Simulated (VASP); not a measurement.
# Ga16NO23 (a cell with a defect) in VASP: a series of runs

Ga16NO23 (a cell with a defect) is run at these levels: PBE; tasks: single point.

All numbers are computed with VASP 6.6.1; they aren't measurements. Logs are shortened: lines on timing, memory, paths and dates and some standing lists are left out, and cuts for length are marked.

## (1) The cell of the first run

The cell holds a defect, 40 atoms: a = 5.399 Å, b = 10.798 Å, c = 10.798 Å, α = 55.86°, β = 55.86°, γ = 55.86°.

## (2) Single point, PBE

Input file INCAR:

```
SYSTEM = Ga16NO23
  ALGO = Normal
  EDIFF = 1E-6
  ENCUT = 520
  GGA = PE
  ISIF = 2
  ISMEAR = 0
  LASPH = .True.
  LCHARG = .False.
  LREAL = Auto
  LWAVE = .False.
  NBANDS = 202
  NELECT = 352.0
  NELM = 60
  PREC = Accurate
  SIGMA = 0.01
```

Input file KPOINTS:

```
Automatic mesh
0
Gamma
  1 1 1
  0.25 0.25 0.25
```

Input file POSCAR:

```
Ga16NO23
1.0
    2.5289754500      1.4601046700      4.5413080100
   -5.0579508900      2.9202093400      9.0826160100
    0.0000000000     -5.8404185800      9.0826160400
Ga O N
16 23 1
Direct
    0.8407728483      0.4332772805      0.4244022650
    0.6272755539      0.3299588601      0.3240477743
    0.1426428172      0.0740747540      0.0706648063
    0.3520388396      0.1790487550      0.1778939462
    0.8585043039      0.4285794132      0.9241169629
    0.6452314010      0.3212379743      0.8220648088
    0.1410322869      0.0724011205      0.5709754942
    0.3544780028      0.1759056209      0.6774619965
    0.8553273502      0.9300128002      0.4263936909
    0.6455298718      0.8222746396      0.3210899183
    0.1527837853      0.5717775842      0.0716899215
    0.3639870946      0.6766793316      0.1836825013
    0.8574670626      0.9260051098      0.9277737645
    0.6454288515      0.8207247064      0.8220236994
    0.1460613511      0.5689021384      0.5638144863
    0.3538212415      0.6759609044      0.6758511744
    0.7495035560      0.2221137619      0.0252908884
    0.4464762642      0.0268952483      0.3737070277
    0.0668544351      0.3743565068      0.2175632487
    0.2360375620      0.2747804246      0.4750766377
    0.9393704522      0.1294789624      0.2763130429
    0.5595891345      0.4730867768      0.1179435511
    0.7485218581      0.2150609244      0.5311570159
    0.4462122605      0.0260501981      0.8749484330
    0.0527140153      0.3721318240      0.7259134598
    0.2507098041      0.2755229601      0.9717038507
    0.9461097302      0.1228001692      0.7786005366
    0.5558256386      0.4728085918      0.6281081246
    0.7568707664      0.7247628421      0.0224697547
    0.0506610919      0.8791115648      0.2216903440
    0.2487953974      0.7797229116      0.4715202384
    0.9520239851      0.6281087207      0.2727378663
    0.5513064531      0.9737394449      0.1245500642
    0.7452043467      0.7258993105      0.5251571301
    0.4454573205      0.5276899677      0.8730967665
    0.0544183593      0.8738680850      0.7221779703
    0.2519041642      0.7778680261      0.9727196473
    0.9459131807      0.6258572473      0.7727571254
    0.5510806700      0.9717558279      0.6251996578
    0.4568637939      0.5208726042      0.3744239778
```

Potentials or basis: VASP PAW PBE potentials, release 64 (Ga_d, O, N).

Launch:

```console
cat potpaw_PBE.64/Ga_d/POTCAR potpaw_PBE.64/O/POTCAR potpaw_PBE.64/N/POTCAR > POTCAR
mpirun -np 1 vasp_std > vasp.out
```

OUTCAR:

```text
SYSTEM = Ga16NO23
   EDIFF = 1E-6
   ENCUT = 520
   GGA = PE
   ISIF = 2
   ISMEAR = 0
   LASPH = .True.
   LREAL = Auto
   NELECT = 352.0
   NELM = 60
   PREC = Accurate

 ion  position               nearest neighbor table
   1  0.841  0.433  0.424-  28 1.98  32 1.98  20 1.99  40 1.99  19 2.13  23 2.18   2 2.82  15 2.91

   2  0.627  0.330  0.324-  22 1.97  20 1.98  40 1.99  21 1.99  23 2.14  19 2.19   1 2.82  12 2.90

   3  0.143  0.074  0.071-  30 1.94  17 1.94  24 1.95  26 2.08  33 2.11  21 2.12   4 2.88
   4  0.352  0.179  0.178-  19 1.91  18 1.95  17 1.96  21 2.10  33 2.11  26 2.11   3 2.88
   5  0.859  0.429  0.924-  22 1.92  38 1.95  26 1.95  25 2.07  35 2.11  17 2.13   6 2.87
   6  0.645  0.321  0.822-  28 1.92  26 1.95  27 1.95  17 2.09  25 2.09  35 2.11   5 2.87
   7  0.141  0.072  0.571-  23 1.91  36 1.95  18 1.95  20 2.06  39 2.11  27 2.12   8 2.88
   8  0.354  0.176  0.677-  23 1.92  24 1.96  25 1.96  27 2.10  39 2.10  20 2.12   7 2.88
   9  0.855  0.930  0.426-  31 1.95  39 1.95  21 1.96  30 2.10  18 2.11  34 2.11  10 2.89
  10  0.646  0.822  0.321-  32 1.94  31 1.95  33 1.95  34 2.09  18 2.10  30 2.11   9 2.89
  11  0.153  0.572  0.072-  19 1.94  35 1.95  29 1.98  22 2.05  32 2.09  37 2.10
  12  0.364  0.677  0.184-  40 1.91  29 1.97  30 1.97  32 2.12  22 2.18  37 2.18   2 2.90
  13  0.857  0.926  0.928-  27 1.94  37 1.95  33 1.96  29 2.07  36 2.11  24 2.11  14 2.88
  14  0.645  0.821  0.822-  37 1.94  38 1.95  39 1.96  29 2.09  36 2.10  24 2.11  13 2.88
  15  0.146  0.569  0.564-  40 1.91  34 1.96  25 1.97  38 2.17  31 2.18  28 2.19   1 2.91
  16  0.354  0.676  0.676-  35 1.95  34 1.96  36 1.96  28 2.05  38 2.09  31 2.09
  17  0.750  0.222  0.025-   3 1.94   4 1.96   6 2.09   5 2.13
  18  0.446  0.027  0.374-   4 1.95   7 1.95  10 2.10   9 2.11
  19  0.067  0.374  0.218-   4 1.91  11 1.94   1 2.13   2 2.19
  20  0.236  0.275  0.475-   2 1.98   1 1.99   7 2.06   8 2.12
  21  0.939  0.129  0.276-   9 1.96   2 1.99   4 2.10   3 2.12
  22  0.560  0.473  0.118-   5 1.92   2 1.97  11 2.05  12 2.18
[... 16 lines left out ...]
  39  0.551  0.972  0.625-   9 1.95  14 1.96   8 2.10   7 2.11
  40  0.457  0.521  0.374-  15 1.91  12 1.91   2 1.99   1 1.99

  LATTYP: Found a base centered monoclinic cell.
 ALAT       =    14.7964817495
 B/A-ratio  =     0.6836693984
 C/A-ratio  =     0.3648959286
 COS(beta)  =    -0.0893299994

  Lattice vectors:

 A1 = (   7.5869263400,  -1.4601046700,  -4.5413080000)
 A2 = (   2.5289754500,   7.3005232500,  -4.5413080300)
 A3 = (   2.5289754500,   1.4601046700,   4.5413080100)

Analysis of symmetry for initial positions (statically):
=====================================================================
 Subroutine PRICEL returns:
 Original cell was already a primitive cell.

 Routine SETGRP: Setting up the symmetry group for a
 base centered monoclinic supercell.

 Subroutine GETGRP returns: Found  1 space group operations
 (whereof  1 operations were pure point group operations)
 out of a pool of  4 trial point group operations.

The static configuration has the point symmetry C_1 .

Analysis of symmetry for dynamics (positions and initial velocities):
=====================================================================
 Subroutine PRICEL returns:
 Original cell was already a primitive cell.

 Routine SETGRP: Setting up the symmetry group for a
 base centered monoclinic supercell.

 Subroutine GETGRP returns: Found  1 space group operations
 (whereof  1 operations were pure point group operations)
 out of a pool of  4 trial point group operations.

The dynamic configuration has the point symmetry C_1 .

 Subroutine INISYM returns: Found  1 space group operations
 (whereof  1 operations are pure point group operations),
 and found     1 'primitive' translations

----------------------------------------------------------------------------------------

                                     Primitive cell

  volume of cell :     402.4582

  direct lattice vectors                    reciprocal lattice vectors
     2.528975450  1.460104670  4.541308010     0.197708523  0.114147069  0.073400291
    -5.057950890  2.920209340  9.082616010    -0.098854261  0.057073535  0.036700146
     0.000000000 -5.840418580  9.082616040    -0.000000000 -0.114147069  0.036700146

  length of vectors
     5.399175948 10.798351883 10.798351880     0.239803703  0.119901852  0.119901852

  position of ions in fractional coordinates (direct lattice)
     0.840772848  0.433277281  0.424402265
     0.627275554  0.329958860  0.324047774
     0.142642817  0.074074754  0.070664806
     0.352038840  0.179048755  0.177893946
     0.858504304  0.428579413  0.924116963
     0.645231401  0.321237974  0.822064809
[... 32 lines left out ...]
     0.551080670  0.971755828  0.625199658
     0.456863794  0.520872604  0.374423978

  ion indices of the primitive-cell ions
   primitive index   ion index
                 1           1
                 2           2
                 3           3
                 4           4
                 5           5
                 6           6
[... 32 lines left out ...]
                39          39
                40          40

----------------------------------------------------------------------------------------

 KPOINTS: Automatic mesh

Automatic generation of k-mesh.
 Grid dimensions read from file:
 generate k-points for:    1    1    1

 Generating k-lattice:

  Cartesian coordinates                     Fractional coordinates (reciprocal lattice)
     0.197708523  0.114147069  0.073400291     1.000000000  0.000000000  0.000000000
    -0.098854261  0.057073535  0.036700146     0.000000000  1.000000000  0.000000000
    -0.000000000 -0.114147069  0.036700146     0.000000000  0.000000000  1.000000000

  Length of vectors
     0.239803703  0.119901852  0.119901852

  Shift w.r.t. Gamma in fractional coordinates (k-lattice)
     0.250000000  0.250000000  0.250000000

 Subroutine IBZKPT returns following result:
 ===========================================

 Found      1 irreducible k-points:

 Following reciprocal coordinates:
            Coordinates               Weight
  0.250000  0.250000  0.250000      2.000000
   k-points           NKPTS =      1   k-points in BZ     NKDIM =      1   number of bands    NBANDS=    202
   number of dos      NEDOS =    301   number of ions     NIONS =     40
   total plane-waves  NPLWV = 256000
   dimension x,y,z NGX =    40 NGY =   80 NGZ =   80
   dimension x,y,z NGXF=    80 NGYF=  160 NGZF=  160
   ions per type =              16  23   1
   NGX,Y,Z   is equivalent  to a cutoff of  12.32, 12.32, 12.32 a.u.
   NGXF,Y,Z  is equivalent  to a cutoff of  24.63, 24.63, 24.63 a.u.
 SYSTEM =  Ga16NO23
   PREC   = accura    normal or accurate (medium, high low for compatibility)
   ISTART =      0    job   : 0-new  1-cont  2-samecut
   ICHARG =      2    charge: 1-file 2-atom 10-const
   ISPIN  =      1    spin polarized calculation?
   LNONCOLLINEAR =      F non collinear calculations
   LSORBIT =      F    spin-orbit coupling
   LASPH  =      T    aspherical Exc in radial PAW
   ENCUT  =  520.0 eV  38.22 Ry    6.18 a.u.  10.04 20.08 20.08*2*pi/ulx,y,z
   NELM   =     60;   NELMIN=  2; NELMDL= -5     # of ELM steps
   EDIFF  = 0.1E-05   stopping-criterion for ELM
   LREAL  =      T    real-space projection
   EDIFFG = 0.1E-04   stopping-criterion for IOM
   NSW    =      0    number of steps for IOM
   IBRION =     -1    ionic relax: 0-MD 1-quasi-New 2-CG
   NFREE  =      0    steps in history (QN), initial steepest desc. (CG)
   ISIF   =      2    stress and relaxation
   ISYM   =      2    0-nonsym 1-usesym 2-fastsym
   POTIM  = 0.5000    time-step for ionic-motion
   TEBEG  =    0.0;   TEEND  =   0.0 temperature during run
   PSTRESS=    0.0 pullay stress
   NELECT =     352.0000    total number of electrons
   NUPDOWN=      -1.0000    fix difference up-down
   EMIN   =  10.00;   EMAX   =-10.00  energy-range for DOS
   EFERMI =   0.00;   METHOD = LEGACY
   ISMEAR =     0;   SIGMA  =   0.01  broadening in eV -4-tet -1-fermi 0-gaus
   EFERMI_NEDOS =   21; number of points for ismear=-14 and -15
   IALGO  =     38    algorithm
   IMIX   =      4    mixing-type and parameters
     AMIX     =   0.40;   BMIX     =  1.00
     AMIX_MAG =   1.60;   BMIX_MAG =  1.00
  volume/ion in A,a.u.               =      10.06        67.90
  Fermi-wavevector in a.u.,A,eV,Ry     =   1.565605  2.958564 33.349486  2.451118
  Thomas-Fermi vector in A             =   2.668056
   LORBIT       =      0    0 simple, 1 ext, 2 COOP (PROOUT), +10 PAW based schemes
   GGA     = PE    functional components
   LHFCALC =     F    Hartree Fock is set to
   AEXX    =    0.0000 exact exchange contribution
   IVDW    =     0    specifies the selected vdW correction
   LEPSILON=     F    determine dielectric tensor
   LRPA    =     F    only Hartree local field effects (RPA)
 non-spin polarized calculation
 Gauss-broadening in eV      SIGMA  =   0.01
  energy-cutoff  :      520.00
  volume of cell :      402.46
 maximum number of plane-waves:     10836
 NGX is ok and might be reduce to    40
   NGX = 21   NGY = 41   NGZ = 41

 number of electron     352.0000023 magnetization

 Free energy of the ion-electron system (eV)
  ---------------------------------------------------
  ext. energy  EPLUGINS =         0.00000000
  ---------------------------------------------------
  free energy    TOTEN  =      -230.94062084 eV

  energy without entropy =     -230.94062084  energy(sigma->0) =     -230.94062084

 E-fermi :   4.9727     XC(G=0): -11.9964

 val. band max:        4.8525784817   @ k =   0.2500   0.2500   0.2500
 cond. band min:       7.7551010064   @ k =   0.2500   0.2500   0.2500
 fundamental gap:      2.9025225247
 Fermi energy:         4.9727133305

 k-point     1 :       0.2500    0.2500    0.2500
  band No.  band energies     occupation
      1     -14.3878      2.00000
      2     -13.6461      2.00000
      3     -13.6296      2.00000
      4     -13.5638      2.00000
      5     -13.5451      2.00000
      6     -13.4453      2.00000
[... 180 lines left out ...]
    187      10.8921      0.00000
    188      10.9175      0.00000
 [bands above 188 left out]

------------------------ aborting loop because EDIFF is reached ----------------------------------------

  FORCE on cell =-STRESS in cart. coord.  units (eV):
  Direction    XX          YY          ZZ          XY          YZ          ZX
  --------------------------------------------------------------------------------------
  -------------------------------------------------------------------------------------
  Total       14.5507577     18.0876814     15.9790857     -0.3169566      0.1893532     -0.2840352
  in kB       57.9262471     72.0066629     63.6123897     -1.2617974      0.7538107     -1.1307378
  external PRESSURE =      64.5150999 kB  Pullay stress =       0.0000000 kB

 VOLUME and BASIS-vectors are now :
 -----------------------------------------------------------------------------
  energy-cutoff  :      520.00
  volume of cell :      402.46
      direct lattice vectors                 reciprocal lattice vectors
     2.528975450  1.460104670  4.541308010     0.197708523  0.114147069  0.073400291
    -5.057950890  2.920209340  9.082616010    -0.098854261  0.057073535  0.036700146
     0.000000000 -5.840418580  9.082616040    -0.000000000 -0.114147069  0.036700146

 POSITION                                       TOTAL-FORCE (eV/Angst)
 -----------------------------------------------------------------------------------
     -0.06520      0.01419     11.60818        -0.017169     -0.003858     -0.017731
     -0.08255     -0.01314      8.78874        -0.016289      0.003442      0.018118
     -0.01393      0.01188      1.96240        -0.001130      0.000106     -0.010367
     -0.01532     -0.00210      4.84069        -0.002043     -0.002363      0.009476
      0.00340     -2.89218     16.18475        -0.000745      0.000106      0.011880
      0.00697     -2.92102     13.31437         0.000974     -0.002078     -0.012025
[... 32 lines left out ...]
     -3.52142     -0.00906     17.00716        -0.000321     -0.001120     -0.002753
     -1.47915      0.00133     10.20639        -0.014776      0.008952      0.001661
 -----------------------------------------------------------------------------------
    total drift:                               -0.007321     -0.000451      0.007608

  FREE ENERGIE OF THE ION-ELECTRON SYSTEM (eV)
  ---------------------------------------------------
  free  energy   TOTEN  =      -230.9406208369 eV

  energy  without entropy=     -230.9406208369  energy(sigma->0) =     -230.94062084
```

Wall time 11 min (1 thread of Intel Xeon 6975P-C (Granite Rapids), shared host); peak memory 0.56 GiB.

Results:

* Free energy: -230.9406 eV
* Largest force: 0.055 eV/Å

Forces on the atoms (eV/Å):
```
Ga  -0.017 -0.004 -0.018
Ga  -0.016  0.003  0.018
Ga  -0.001  0.000 -0.010
Ga  -0.002 -0.002  0.009
Ga  -0.001  0.000  0.012
Ga   0.001 -0.002 -0.012
Ga   0.003 -0.002 -0.017
Ga  -0.004  0.008  0.009
Ga   0.002 -0.005  0.010
Ga   0.007  0.004 -0.018
Ga  -0.006 -0.006 -0.013
Ga   0.029 -0.041  0.023
Ga   0.000  0.000  0.011
Ga   0.000  0.002 -0.013
Ga   0.025  0.036 -0.023
Ga  -0.002  0.003  0.013
O    0.004 -0.001  0.000
O    0.002 -0.002  0.002
O    0.006  0.000 -0.006
O   -0.004  0.002  0.000
O   -0.009  0.001  0.000
O   -0.002  0.005  0.003
O    0.007  0.005  0.001
O    0.002 -0.001  0.002
O    0.000 -0.004  0.003
O    0.002  0.001  0.001
O    0.000  0.000  0.004
O   -0.004 -0.001 -0.005
O   -0.001  0.001 -0.004
O   -0.002  0.002 -0.002
O   -0.003 -0.005 -0.001
O    0.000  0.002  0.005
O   -0.003  0.001  0.003
O   -0.003 -0.006  0.009
O   -0.001  0.001  0.001
O    0.000 -0.001  0.003
O    0.003 -0.008  0.008
O    0.006  0.006 -0.008
O    0.000 -0.001 -0.003
N   -0.015  0.009  0.002
```

Levels at points of the mesh, in eV from the Fermi level:
| k point | band 174 | band 175 | band 176 | band 177 | band 178 | band 179 |
| --- | --- | --- | --- | --- | --- | --- |
| (0.25, 0.25, 0.25) | -0.73 | -0.48 | -0.12 | 2.78 | 5.17 | 5.24 |

Caveat: the k points lie up to 1.17 Å⁻¹ apart, too coarse for converged energies, forces and pressures; the cell carries a net charge on a neutralising background, which shifts energy and pressure; the cell is charged against a uniform background, so pressure and absolute levels hang on convention.

(Part 1 of 3 ends here.)
